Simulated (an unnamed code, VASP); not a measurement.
## Two plane-wave programs on Se

```
Se
1.0
     0.00000    3.08023    3.08023
     3.08023    0.00000    3.08023
     3.08023    3.08023    0.00000
Se
2
Cartesian
  0.7701 0.7701 0.7701
  5.3904 5.3904 5.3904
```

Alike in both runs: task single point; functional PBE; k mesh 10 × 10 × 10; occupations fermi-dirac, width 0.1 eV; no spin polarisation.

```csv
,VASP,unnamed code
version,VASP 6.6.1,unnamed code
potentials or method,"VASP PAW PBE potentials, release 64 (Se)","plane waves (420 eV) with PAW, scalar-relativistic"
plane-wave cutoff (eV),520,420
valence electrons in the cell,12,32
```

```tsv
	VASP	unnamed code	unnamed code less VASP
pressure (GPa)	3.8	3.8	-0.04
```

The functional is the same, so the differences come from potentials, cutoffs and numerics. VASP's potentials hold 12 valence electrons a cell and the unnamed code's 32, so a difference there can come from the potentials and not from the codes.

Time and hardware:

- unnamed code: 3.6 s of wall time on 1 thread of an Intel Xeon Platinum 8259CL (Skylake/Cascade Lake), started by `dft run input.yaml --threads 1 --pin off --max-ram 3584MiB --backend cpu --events-out ev --progress --plain --runs-dir out`.

Each time is that of a single run on a shared host, so it is rough. A time includes anything else that the run computed. The unnamed code was a development build. These times show the scale of the cost.
